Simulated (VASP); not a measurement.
# Ag (P-1) in VASP: further runs, part 2 of 2

VASP 6.6.1. Earlier steps stand in the parts before.

## (3) Single point, PBE, non-collinear spin, zero start, spin-orbit coupling

The input, INCAR:

```
PREC     = Accurate       # precision mode
ENCUT    = 520            # plane-wave cutoff, eV
EDIFF    = 1E-7           # SCF threshold, eV
ISMEAR   = -1             # smearing method
SIGMA    = 0.1            # smearing width, eV
LREAL    = F              # projectors in reciprocal space
LASPH    = T              # aspherical terms in the spheres
NELM     = 150            # most SCF steps
ALGO     = Normal         # electronic algorithm
ISIF     = 2              # what is computed and relaxed
LWAVE    = F              # write WAVECAR
LCHARG   = F              # write CHGCAR
MAGMOM   = 0 0 0          # initial moments
LORBIT   = 11             # projections on sites
LSORBIT  = T              # spin-orbit coupling
GGA_COMPAT= F            
LORBMOM  = T            
LMAXMIX  = 4              # l up to which the mixer works
GGA      = PE             # functional
NBANDS   = 22             # bands
```

The input, KPOINTS:

```
Automatic mesh
0
Gamma
  8 8 8
```

The input, POSCAR:

```
Ag
1.0
   -1.6103805100      1.6535326600      1.6181576800
    1.6593070500     -1.6605473000      1.6740988600
    1.6393304800      1.6894972700     -1.6251723200
Ag
1
Direct
    0.0000000000      0.0000000000      0.0000000000
```

Potentials or basis: VASP PAW PBE potentials, release 64 (Ag).

Command:

```sh
$ cat potpaw_PBE.64/Ag/POTCAR > POTCAR
$ mpirun -np 1 vasp_ncl > vasp.out
```

OUTCAR:

```text
PREC = Accurate
   ENCUT = 520
   EDIFF = 1E-7
   ISMEAR = -1
   LREAL = F
   LASPH = T
   NELM = 150
   ISIF = 2
   LORBIT = 11
   LSORBIT = T
   GGA = PE

 ion  position               nearest neighbor table
   1  0.000  0.000  0.000-

  LATTYP: Found a triclinic cell.
 ALAT       =     8.1541336646
 B/A-ratio  =     0.3535977825
 C/A-ratio  =     0.5810057972
 COS(alpha) =     0.0005620897
 COS(beta)  =     0.2946861589
 COS(gamma) =     0.9417683507

  Lattice vectors:

 A1 = (   3.2896641300,  -6.6641245300,   3.3552123600)
 A2 = (   1.6593070500,  -1.6605473000,   1.6740988600)
 A3 = (  -3.3275875000,  -3.3719799000,  -0.0419119000)

[... 844 lines left out ...]

 orbital moment (z)

 # of ion     p       d       tot
 ----------------------------------------
  1        -0.000  -0.000  -0.000
 ----------------------------------------
           -0.000  -0.000  -0.000

 Spin-Orbit-Coupling matrix elements

 Ion:    1  E_soc:     -0.0528957
 l=   1
     0.0000000    -0.0018133    -0.0018130
    -0.0018133     0.0000000    -0.0018034
    -0.0018130    -0.0018034     0.0000000
 l=   2
     0.0000000    -0.0014511     0.0000000    -0.0014455    -0.0055588
    -0.0014511     0.0000000    -0.0041766    -0.0014443    -0.0013820
     0.0000000    -0.0041766     0.0000000    -0.0041710     0.0000000
    -0.0014455    -0.0014443    -0.0041710     0.0000000    -0.0013888
    -0.0055588    -0.0013820     0.0000000    -0.0013888     0.0000000
 l=   3
     0.0000000     0.0000000     0.0000000     0.0000000     0.0000000     0.0000000     0.0000000
     0.0000000     0.0000000     0.0000000     0.0000000     0.0000000     0.0000000     0.0000000
     0.0000000     0.0000000     0.0000000     0.0000000     0.0000000     0.0000000     0.0000000
     0.0000000     0.0000000     0.0000000     0.0000000     0.0000000     0.0000000     0.0000000
     0.0000000     0.0000000     0.0000000     0.0000000     0.0000000     0.0000000     0.0000000
     0.0000000     0.0000000     0.0000000     0.0000000     0.0000000     0.0000000     0.0000000
     0.0000000     0.0000000     0.0000000     0.0000000     0.0000000     0.0000000     0.0000000

 total charge

# of ion       s       p       d       tot
------------------------------------------
    1        0.401   0.265   9.159   9.825

 magnetization (x)

# of ion       s       p       d       tot
------------------------------------------
    1       -0.000  -0.000   0.000  -0.000

 magnetization (y)

# of ion       s       p       d       tot
------------------------------------------
    1       -0.000  -0.000  -0.000  -0.000

 magnetization (z)

# of ion       s       p       d       tot
------------------------------------------
    1        0.000   0.000   0.000   0.000
```

OSZICAR:

```text
N       E                     dE             d eps       ncg     rms          rms(c)
DAV:   1     0.672585411268E+02    0.67259E+02   -0.54845E+03 11464   0.969E+02
DAV:   2    -0.136107978686E+01   -0.68620E+02   -0.63604E+02 13042   0.240E+02
DAV:   3    -0.291223553171E+01   -0.15512E+01   -0.15456E+01 13224   0.387E+01
DAV:   4    -0.291812919143E+01   -0.58937E-02   -0.58932E-02 12924   0.243E+00
DAV:   5    -0.291819049946E+01   -0.61308E-04   -0.61306E-04 13022   0.248E-01    0.460E+00
DAV:   6    -0.268666322055E+01    0.23153E+00   -0.47762E-01 12616   0.947E+00    0.310E+00
DAV:   7    -0.268101349092E+01    0.56497E-02   -0.59174E-03 12738   0.881E-01    0.180E+00
DAV:   8    -0.267857082358E+01    0.24427E-02   -0.55698E-04 12566   0.236E-01    0.319E-01
DAV:   9    -0.267858134141E+01   -0.10518E-04   -0.87140E-06 12936   0.248E-02    0.397E-02
DAV:  10    -0.267858896788E+01   -0.76265E-05   -0.25963E-06 12712   0.189E-02    0.236E-02
DAV:  11    -0.267859127239E+01   -0.23045E-05   -0.13551E-06 12138   0.126E-02    0.112E-03
DAV:  12    -0.267859120197E+01    0.70426E-07   -0.84251E-09  8870   0.908E-04
   1 F= -.26785912E+01 E0= -.26676064E+01  d E =-.219696E-01  mag=     0.0000     0.0000    -0.0000
```

It took 4.6 min on 1 thread of Intel Xeon 8259CL, shared host; peak memory 0.3 GiB.

What came out:

```yaml
Free_energy: -2.6786 eV
Pressure: -0.7 GPa
Net_moment: 0.00 μB per cell
Valence_electrons_inside_the_program's_atomic_spheres: Ag 9.82
```

Stress tensor (GPa, compression positive):
```
-0.89 -0.15 -0.24
-0.15 -0.16  0.17
-0.24  0.17 -0.91
```

Moments on the atoms (μB; x, y, z):
```
Ag  0.00 0.00 0.00
```

## (4) Single point, PBE0, non-collinear spin, zero start, spin-orbit coupling

POSCAR is that of step 3.

The input, INCAR.step1:

```
SYSTEM = Ag
ALGO     = Normal         ! electronic algorithm
EDIFF    = 1E-5           ! SCF threshold, eV
ENCUT    = 520            ! plane-wave cutoff, eV
GGA      = PE             ! functional
GGA_COMPAT= .False.      
ISIF     = 2              ! what is computed and relaxed
ISMEAR   = -1             ! smearing method
KPAR     = 2            
LASPH    = .True.         ! aspherical terms in the spheres
LMAXMIX  = 4              ! l up to which the mixer works
LORBIT   = 11             ! projections on sites
LORBMOM  = .True.       
LREAL    = .False.        ! projectors in reciprocal space
LSORBIT  = .True.         ! spin-orbit coupling
LWAVE    = .True.         ! write WAVECAR
MAGMOM   = 0 0 0          ! initial moments
NBANDS   = 22             ! bands
NELM     = 150            ! most SCF steps
PREC     = Accurate       ! precision mode
SIGMA    = 0.05           ! smearing width, eV
```

The input, INCAR.step2:

```
SYSTEM = Ag
AEXX     = 0.25           ! exact-exchange fraction
ALGO     = Normal         ! electronic algorithm
EDIFF    = 1E-6           ! SCF threshold, eV
ENCUT    = 520            ! plane-wave cutoff, eV
GGA      = PE             ! functional
GGA_COMPAT= .False.      
ISIF     = 2              ! what is computed and relaxed
ISMEAR   = -1             ! smearing method
ISTART   = 1            
KPAR     = 2            
LASPH    = .True.         ! aspherical terms in the spheres
LCHARG   = .True.         ! write CHGCAR
LHFCALC  = .True.         ! exact exchange
LMAXMIX  = 4              ! l up to which the mixer works
LORBIT   = 11             ! projections on sites
LORBMOM  = .True.       
LREAL    = .False.        ! projectors in reciprocal space
LSORBIT  = .True.         ! spin-orbit coupling
LVHAR    = .True.       
LWAVE    = .False.        ! write WAVECAR
MAGMOM   = 0 0 0          ! initial moments
NBANDS   = 22             ! bands
NELM     = 150            ! most SCF steps
PREC     = Accurate       ! precision mode
PRECFOCK = Normal       
SIGMA    = 0.05           ! smearing width, eV
```

The input, KPOINTS:

```
k-points
0
Gamma
  5 5 5
  0 0 0
```

Command:

```sh
$ cat potpaw_PBE.64/Ag/POTCAR > POTCAR
$ cp INCAR.step1 INCAR
$ mpirun -np 2 vasp_ncl > vasp.out
$ cp INCAR.step2 INCAR
$ mpirun -np 2 vasp_ncl > vasp.out
```

It took 32 min on 2 MPI ranks of Intel Xeon Platinum 8488C (Sapphire Rapids), shared host; peak memory 0.22 GiB.

The run converged. Its results:

```yaml
Free_energy: -3.1191 eV
Pressure: -2.1 GPa
Net_moment: 0.01 μB per cell
Valence_electrons_inside_the_program's_atomic_spheres: Ag 9.90
```

Stress tensor (GPa, compression positive):
```
-6.36 -1.18 -2.11
-1.18  6.06  0.46
-2.11  0.46 -6.15
```

Moments on the atoms (μB; x, y, z):
```
Ag  0.01 0.00 0.00
```

Caveat: the k points lie up to 0.54 Å⁻¹ apart; the PAW data sets were made with another functional, which shifts forces and pressure a little.

## (5) Single point, r2SCAN, non-collinear spin, zero start, spin-orbit coupling

POSCAR is that of step 4.

The input, INCAR.step1:

```
SYSTEM = Ag
  ALGO = Normal
  EDIFF = 1E-4
  ENCUT = 520
  GGA = PE
  GGA_COMPAT = .False.
  ISMEAR = -1
  KPAR = 4
  LASPH = .True.
  LCHARG = .False.
  LMAXMIX = 4
  LNONCOLLINEAR = .True.
  LREAL = .False.
  LSORBIT = .True.
  LWAVE = .True.
  MAGMOM = 0 0 0
  NBANDS = 22
  NELM = 150
  PREC = Accurate
  SIGMA = 0.05
```

The input, INCAR.step2:

```
SYSTEM = Ag
  ALGO = Normal
  EDIFF = 1E-6
  ENCUT = 520
  GGA_COMPAT = .False.
  ISIF = 2
  ISMEAR = -1
  ISTART = 1
  KPAR = 4
  LASPH = .True.
  LCHARG = .False.
  LMAXMIX = 4
  LMIXTAU = .True.
  LNONCOLLINEAR = .True.
  LORBIT = 11
  LORBMOM = .True.
  LREAL = .False.
  LSORBIT = .True.
  LWAVE = .False.
  MAGMOM = 0 0 0
  METAGGA = R2SCAN
  NBANDS = 22
  NELM = 150
  PREC = Accurate
  SIGMA = 0.05
```

The input, KPOINTS:

```
k-points
0
Gamma
  11 11 11
  0 0 0
```

Command:

```sh
$ cat potpaw_PBE.64/Ag/POTCAR > POTCAR
$ cp INCAR.step1 INCAR
$ mpirun -np 4 vasp_ncl > vasp.out
$ cp INCAR.step2 INCAR
$ mpirun -np 4 vasp_ncl > vasp.out
```

Wall time 13 min (4 MPI ranks of Oxide Virtual Turin-like, shared host); peak memory 0.46 GiB.

The run converged. Its results:

```yaml
Free_energy: -21.3489 eV
Pressure: -3.6 GPa
Net_moment: 0.00 μB per cell
Valence_electrons_inside_the_program's_atomic_spheres: Ag 9.87
```

Stress tensor (GPa, compression positive):
```
-3.76 -0.97 -1.40
-0.97 -3.41  0.30
-1.40  0.30 -3.77
```

Moments on the atoms (μB; x, y, z):
```
Ag  0.00 0.00 0.00
```

Caveat: the cell stands under tension; the PAW data sets were made with another functional, which shifts forces and pressure a little.

## (6) The runs side by side

| level | k mesh | smearing | grid for exact exchange (PRECFOCK) | share of exact exchange | pressure (GPa) | moment (μB) |
| --- | --- | --- | --- | --- | --- | --- |
| PBE | 8 × 8 × 8 | fermi-dirac 0.1 eV | - | - | -0.7 | 0.00 |
| PBE0 | 5 × 5 × 5 | fermi-dirac 0.05 eV | Normal | 0.25 | -2.1 | 0.01 |
| r2SCAN | 11 × 11 × 11 | fermi-dirac 0.05 eV | - | - | -3.6 | 0.00 |

Alike in all rows: task single point; potentials or basis VASP PAW PBE potentials, release 64 (Ag); spin non-collinear, zero start, SOC; cell as given; cutoff (eV) 520.

Caveats: some runs use coarse meshes; the PAW data sets were made with another functional, which shifts forces and pressure a little (at least some runs); the cell stands under tension (at least some runs).

Absolute energies hang on the potentials; compare differences alone.
